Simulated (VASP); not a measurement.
## Ce2Sb5 (a cell with a defect): single point with PBE

System: Ce2Sb5 (a cell with a defect).

```
Sb Ce
1.0
     4.07624   -0.07420   -0.04403
     2.25847  -12.32123   -0.09036
     0.04414   -0.02308   -4.14907
Sb Ce
5 2
Direct
  0.00603 0.86329 0.27156
  0.84166 0.12814 0.75680
  0.32848 0.14543 0.26212
  0.19492 0.39605 0.77346
  0.64312 0.59039 0.26486
  0.06838 0.65134 0.69569
  0.75243 0.32887 0.21478
```

```json
{"Program": "VASP 6.6.1", "Task": "single point", "Functional": "PBE", "Potentials or basis": "VASP PAW PBE potentials, release 64 (Sb, Ce)", "Cutoff": "400 eV", "k mesh": "5 × 2 × 4, shifted", "Occupations": "fermi-dirac, width 0.1 eV", "Spin": "collinear spin, zero start", "Starting moments": "[0.0, 0.0, 0.0, 0.0, 0.0, 0.0, 0.0] μB", "Dipole correction": "no", "k mesh for the DOS": "8 × 3 × 6", "Occupations for the DOS": "tetrahedron", "Further INCAR settings": "ALGO = Normal; EDIFF = 1e-06"}
```

- Net moment: 0.00 μB per cell
- Valence electrons inside the program's atomic spheres: Sb 2.32, 2.47, 2.50, 2.58, 2.60; Ce 9.62, 9.86

Levels at points of the mesh, in eV from the Fermi level:
Spin up:
```csv
k point,band 20,band 21,band 22,band 23,band 24,band 25,band 26,band 27,band 28,band 29
"(0.00, 0.00, 0.00)",-1.00,-0.55,-0.41,-0.04,0.10,0.25,0.34,0.49,0.51,0.54
"(0.50, 0.00, 0.00)",-1.29,-1.25,-1.01,-0.52,-0.34,-0.04,0.17,0.36,0.39,0.50
"(0.00, 0.00, 0.50)",-1.57,-1.06,-0.63,-0.59,-0.32,-0.19,0.41,0.44,0.46,0.50
"(0.50, 0.00, 0.50)",-1.44,-1.35,-0.79,-0.50,-0.40,-0.23,-0.05,0.45,0.49,0.54
```
Spin down:
```
           k point  band 20  band 21  band 22  band 23  band 24  band 25  band 26  band 27  band 28  band 29
(0.00, 0.00, 0.00)    -1.00    -0.55    -0.41    -0.04     0.10     0.25     0.34     0.49     0.51     0.54
(0.50, 0.00, 0.00)    -1.29    -1.25    -1.01    -0.52    -0.34    -0.04     0.17     0.35     0.39     0.50
(0.00, 0.00, 0.50)    -1.57    -1.06    -0.64    -0.59    -0.32    -0.19     0.41     0.44     0.47     0.50
(0.50, 0.00, 0.50)    -1.44    -1.35    -0.79    -0.50    -0.40    -0.23    -0.05     0.45     0.49     0.53
```

It took 9.5 min on 1 thread of Intel(R) Xeon(R) 6975P-C (Granite Rapids), with other jobs on the host, peak memory 0.62 GiB.

Caveat: the k points lie up to 0.38 Å⁻¹ apart; the magnetic or orbital state may not be the lowest; spin-orbit coupling is left out, which moves the levels of the heavy elements; semilocal functionals describe open f shells poorly, which spoils levels, moments and volumes.
